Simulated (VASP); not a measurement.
# ZnSiP2 (I-42d) in VASP: notebook, part 2 of 2

VASP 6.6.1.

## Step 5: Single point, r2SCAN

This run uses another cell than the first one, of 20.01 Å³/atom.

POSCAR

```
ZnSiP2
1.0
   -2.7393970699      2.7393970699      5.3326062938
    2.7393970699     -2.7393970699      5.3326062938
    2.7393970699      2.7393970699     -5.3326062938
Zn P Si
2 4 2
Direct
    0.7500000000      0.2500000000      0.5000000000
    0.0000000000      0.0000000000      0.0000000000
    0.1423012000      0.6250000000      0.0173012000
    0.6076988000      0.1250000000      0.9826988000
    0.8750000000      0.8576988000      0.4826988000
    0.3750000000      0.3923012000      0.5173012000
    0.2500000000      0.7500000000      0.5000000000
    0.5000000000      0.5000000000      0.0000000000
```

INCAR.step1

```
PREC = Accurate
ENCUT = 550
ISMEAR = -1
SIGMA = 0.05
LREAL = F
LASPH = T
NELM = 120
NBANDS = 36
GGA = PE
ALGO = Normal
EDIFF = 1E-5
LWAVE = T
LCHARG = F
GGA_COMPAT = F
```

INCAR.step2

```
PREC = Accurate
ENCUT = 550
EDIFF = 1E-6
ISMEAR = -1
SIGMA = 0.05
LREAL = F
LASPH = T
NELM = 120
ALGO = Normal
ISIF = 2
LWAVE = F
LCHARG = F
METAGGA = R2SCAN
LMIXTAU = T
NBANDS = 36
ISTART = 1
GGA_COMPAT = F
```

KPOINTS

```
Automatic mesh
0
Gamma
  7 7 7
```

Potentials or basis: VASP PAW PBE potentials, release 64 (Zn, P, Si).

The run is started by

```bash
$ cat potpaw_PBE.64/Zn/POTCAR potpaw_PBE.64/P/POTCAR potpaw_PBE.64/Si/POTCAR > POTCAR
$ cp INCAR.step1 INCAR
$ mpirun -np 1 vasp_std > vasp.out
$ cp INCAR.step2 INCAR
$ mpirun -np 1 vasp_std > vasp.out
```

OUTCAR:

```text
PREC = Accurate
   ENCUT = 550
   EDIFF = 1E-6
   ISMEAR = -1
   LREAL = F
   LASPH = T
   NELM = 120
   ISIF = 2
   METAGGA = R2SCAN
   ISTART = 1

 ion  position               nearest neighbor table
   1  0.750  0.250  0.500-   3 2.41   5 2.41   6 2.41   4 2.41
   2  0.000  0.000  0.000-   6 2.41   3 2.41   4 2.41   5 2.41
   3  0.142  0.625  0.017-   7 2.30   8 2.30   2 2.41   1 2.41
   4  0.608  0.125  0.983-   7 2.30   8 2.30   1 2.41   2 2.41
   5  0.875  0.858  0.483-   7 2.30   8 2.30   2 2.41   1 2.41
   6  0.375  0.392  0.517-   7 2.30   8 2.30   1 2.41   2 2.41
   7  0.250  0.750  0.500-   3 2.30   4 2.30   5 2.30   6 2.30
   8  0.500  0.500  0.000-   3 2.30   4 2.30   5 2.30   6 2.30

  LATTYP: Found a body centered tetragonal cell.
 ALAT       =     5.4787941398
 C/A-ratio  =     1.9466350287

  Lattice vectors:

 A1 = (  -2.7393970699,   2.7393970699,   5.3326062938)
 A2 = (   2.7393970699,  -2.7393970699,   5.3326062938)
 A3 = (   2.7393970699,   2.7393970699,  -5.3326062938)

Analysis of symmetry for initial positions (statically):
=====================================================================
 Subroutine PRICEL returns:
 Original cell was already a primitive cell.

 Routine SETGRP: Setting up the symmetry group for a
 body centered tetragonal supercell.

 Subroutine GETGRP returns: Found  8 space group operations
 (whereof  4 operations were pure point group operations)
 out of a pool of 16 trial point group operations.

The static configuration has the point symmetry S_4 .
 The point group associated with its full space group is D_2d.

Analysis of symmetry for dynamics (positions and initial velocities):
=====================================================================
 Subroutine PRICEL returns:
[... 143 lines left out ...]
  volume/ion in A,a.u.               =      20.01       135.03
  Fermi-wavevector in a.u.,A,eV,Ry     =   1.125398  2.126694 17.232058  1.266521
  Thomas-Fermi vector in A             =   2.262075
   LORBIT       =      0    0 simple, 1 ext, 2 COOP (PROOUT), +10 PAW based schemes
   METAGGA = R2SCAN    functional components
   LHFCALC =     F    Hartree Fock is set to
   AEXX    =    0.0000 exact exchange contribution
   IVDW    =     0    specifies the selected vdW correction
   LEPSILON=     F    determine dielectric tensor
   LRPA    =     F    only Hartree local field effects (RPA)
 non-spin polarized calculation
  energy-cutoff  :      550.00
  volume of cell :      160.07
 maximum number of plane-waves:      4749
   NGX = 25   NGY = 25   NGZ = 25

 number of electron      51.9999988 magnetization

 Free energy of the ion-electron system (eV)
  ---------------------------------------------------
  ext. energy  EPLUGINS =         0.00000000
  ---------------------------------------------------
  free energy    TOTEN  =       -74.35369039 eV

  energy without entropy =      -74.35369039  energy(sigma->0) =      -74.35369039

 E-fermi :   4.7532     XC(G=0): -10.1049

 val. band max:        3.9294103914   @ k =   0.0000   0.0000   0.0000
 cond. band min:       5.6076423349   @ k =   0.0000   0.0000   0.0000
 fundamental gap:      1.6782319435
 Fermi energy:         4.7532146213

 k-point     1 :       0.0000    0.0000    0.0000
  band No.  band energies     occupation
      1      -9.2987      2.00000
      2      -6.4279      2.00000
      3      -6.4204      2.00000
      4      -6.4204      2.00000
      5      -4.7696      2.00000
      6      -2.8758      2.00000
[... 925 lines left out ...]
     35       9.4082      0.00000
     36       9.7458      0.00000

 [... further k-points ...]

------------------------ aborting loop because EDIFF is reached ----------------------------------------

  FORCE on cell =-STRESS in cart. coord.  units (eV):
  Direction    XX          YY          ZZ          XY          YZ          ZX
  --------------------------------------------------------------------------------------
  -------------------------------------------------------------------------------------
  Total       -4.9092429     -4.9092429     -4.9360284      0.0000000      0.0000000      0.0000000
  in kB      -49.1377894    -49.1377894    -49.4058919      0.0000000      0.0000000      0.0000000
  external PRESSURE =     -49.2271569 kB  Pullay stress =       0.0000000 kB

 VOLUME and BASIS-vectors are now :
 -----------------------------------------------------------------------------
  energy-cutoff  :      550.00
  volume of cell :      160.07
      direct lattice vectors                 reciprocal lattice vectors
    -2.739397070  2.739397070  5.332606294     0.000000000  0.182521915  0.093762782
     2.739397070 -2.739397070  5.332606294     0.182521915  0.000000000  0.093762782
     2.739397070  2.739397070 -5.332606294     0.182521915  0.182521915  0.000000000

 POSITION                                       TOTAL-FORCE (eV/Angst)
 -----------------------------------------------------------------------------------
      0.00000      2.73940      2.66630         0.000000      0.000000      0.000000
      0.00000      0.00000      0.00000         0.000000      0.000000     -0.000000
      1.36970     -1.27491      3.99945         0.000000      0.124845     -0.000000
      1.36970      4.01431     -1.33315         0.000000     -0.124845      0.000000
      1.27491      1.36970      6.66576        -0.124845      0.000000      0.000000
      1.46449      1.36970      1.33315         0.124845      0.000000     -0.000000
      2.73940      0.00000      2.66630         0.000000      0.000000      0.000000
      0.00000      0.00000      5.33261         0.000000      0.000000      0.000000
 -----------------------------------------------------------------------------------
    total drift:                               -0.000004     -0.000004     -0.000004

  FREE ENERGIE OF THE ION-ELECTRON SYSTEM (eV)
  ---------------------------------------------------
  free  energy   TOTEN  =       -74.3536903945 eV

  energy  without entropy=      -74.3536903930  energy(sigma->0) =      -74.35369039
```

OSZICAR.step1:

```text
N       E                     dE             d eps       ncg     rms          rms(c)
DAV:   1     0.332800123189E+03    0.33280E+03   -0.23173E+04  2880   0.153E+03
DAV:   2    -0.280544465267E+00   -0.33308E+03   -0.31691E+03  2944   0.336E+02
DAV:   3    -0.370641531393E+02   -0.36784E+02   -0.36125E+02  3400   0.111E+02
DAV:   4    -0.383506622474E+02   -0.12865E+01   -0.12801E+01  3552   0.199E+01
DAV:   5    -0.383732797599E+02   -0.22618E-01   -0.22595E-01  3532   0.278E+00    0.108E+01
DAV:   6    -0.372229673116E+02    0.11503E+01   -0.29232E+00  4012   0.416E+01    0.737E+00
DAV:   7    -0.371680982274E+02    0.54869E-01   -0.21345E+00  3184   0.850E+00    0.327E+00
DAV:   8    -0.371601152814E+02    0.79829E-02   -0.48600E-02  3528   0.118E+00    0.124E+00
DAV:   9    -0.371588870683E+02    0.12282E-02   -0.16694E-02  4236   0.962E-01    0.193E-01
DAV:  10    -0.371590299263E+02   -0.14286E-03   -0.14008E-03  3596   0.391E-01    0.122E-01
DAV:  11    -0.371592897769E+02   -0.25985E-03   -0.50994E-04  3316   0.142E-01    0.535E-02
DAV:  12    -0.371593284974E+02   -0.38720E-04   -0.56517E-05  3396   0.982E-02    0.131E-02
DAV:  13    -0.371593354681E+02   -0.69707E-05   -0.17294E-05  2520   0.288E-02
   1 F= -.37159335E+02 E0= -.37159335E+02  d E =-.170185E-07
```

Wall time 12 min (1 thread of AMD EPYC 9R45 (Zen 5), shared host); peak memory 0.48 GiB.

Results:

```
Free energy            : -74.3537 eV
Pressure               : -4.9 GPa
Largest force          : 0.125 eV/Å
Band gap on the k mesh : 1.68 eV
```

Forces in eV/Å, atoms in the order of the input:
```
Zn   0.000  0.000  0.000
Zn   0.000  0.000  0.000
P    0.000  0.125  0.000
P    0.000 -0.125  0.000
P   -0.125  0.000  0.000
P    0.125  0.000  0.000
Si   0.000  0.000  0.000
Si   0.000  0.000  0.000
```

Caveat: the cell stands under tension; the PAW data sets were made with another functional, which shifts forces and pressure a little; an odd mesh through Γ misses points on the zone boundary, where band edges can lie.

## Step 6: The runs side by side

```tsv
level	cell	cutoff (eV)	gap on the mesh (eV)	pressure (GPa)	largest force (eV/Å)
PBE	a = 6.514 Å, angles 130.9, 130.9, 72.0°, 8 atoms	500	1.36	0.0	0.03
PBE	a = 6.518 Å, angles 130.8, 130.8, 72.1°, 8 atoms	500	1.36	-0.1	0.02
r2SCAN	a = 6.591 Å, angles 130.9, 130.9, 72.0°, 8 atoms	550	1.68	-4.9	0.12
```

Alike in all rows: task single point; potentials or basis VASP PAW PBE potentials, release 64 (Zn, P, Si); no spin polarisation; k mesh 7 × 7 × 7; smearing fermi-dirac 0.05 eV.

Caveats: an odd mesh through Γ misses points on the zone boundary, where band edges can lie; the cell stands under tension (at least some runs); the PAW data sets were made with another functional, which shifts forces and pressure a little (at least some runs).

Total energies depend on the potentials used, so only differences within one code and one set of settings carry meaning.
